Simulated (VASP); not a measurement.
Wanted: the native input for a VASP 6.6.1 run.

* Task: relaxation of cell and atoms
* Functional: PBE
* Potentials or basis: VASP PAW PBE potentials, release 64 (Al, N)
* Cutoff: 600 eV
* k mesh: 5 × 5 × 7
* Occupations: gaussian, width 0.2 eV
* Spin: no spin polarisation
* Dipole correction: no
* Further INCAR settings: ALGO = Normal; EDIFF = 1e-07; IBRION = 2; EDIFFG = -0.08; NSW = 36; ISIF = 3

The structure of Al3N lies in POSCAR:

```
Al3N
1.0
    5.0315483200      0.0000000000      0.0000000000
   -2.5157741600      4.3574486700      0.0000000000
    0.0000000000      0.0000000000      2.8358868900
Al N
3 1
Direct
    0.0000000000      0.0000000000      0.5000000000
    0.6666666700      0.3333333300      0.5000000000
    0.3333333300      0.6666666700      0.5000000000
    0.0000000000      0.0000000000      0.0000000000
```

The cell was generated, and may not be a known phase.

One way to write it, as run:

INCAR

```
PREC     = Accurate       # precision mode
ENCUT    = 600            # plane-wave cutoff, eV
EDIFF    = 1E-7           # SCF threshold, eV
ISMEAR   = 0              # smearing method
SIGMA    = 0.2            # smearing width, eV
LREAL    = False          # projectors in reciprocal space
LASPH    = True           # aspherical terms in the spheres
NELM     = 120            # most SCF steps
ALGO     = Normal         # electronic algorithm
ISIF     = 3              # what is computed and relaxed
LWAVE    = False          # write WAVECAR
LCHARG   = False          # write CHGCAR
GGA      = PE             # functional
IBRION   = 2              # ionic algorithm
NSW      = 36             # ionic steps
EDIFFG   = -0.08          # ionic threshold
GGA_COMPAT= False        
NELMIN   = 4
```

KPOINTS

```
Automatic mesh
0
Gamma
  5 5 7
```

Potentials or basis: VASP PAW PBE potentials, release 64 (Al, N).

Command:

```console
$ cat potpaw_PBE.64/Al/POTCAR potpaw_PBE.64/N/POTCAR > POTCAR
$ mpirun -np 1 vasp_std > vasp.out
```

Results of the run:

```
Relaxed volume                        : 17.83 Å³/atom
Relaxed cell                          : a = 4.808 Å, b = 4.808 Å, c = 3.561 Å, α = 90.00°, β = 90.00°, γ = 120.00°
Space group after relaxing (to 0.1 Å) : P6/mmm (No. 191)
Energy gained by relaxing             : 1316.9 meV/atom
Ionic steps                           : 11
Pressure after relaxing               : 0.0 GPa
Band gap on the k mesh                : zero (bands 7 and 8 overlap by 0.78 eV)
```

Caveat: semilocal functionals underestimate gaps, and a narrow one can read as zero; a cell axis changed by over 15 % at a fixed basis, so the end point is rough.

Run time: 2.1 min on 1 thread of Intel(R) Xeon(R) Processor (Emerald Rapids), with other jobs on the host, peak memory 0.19 GiB.
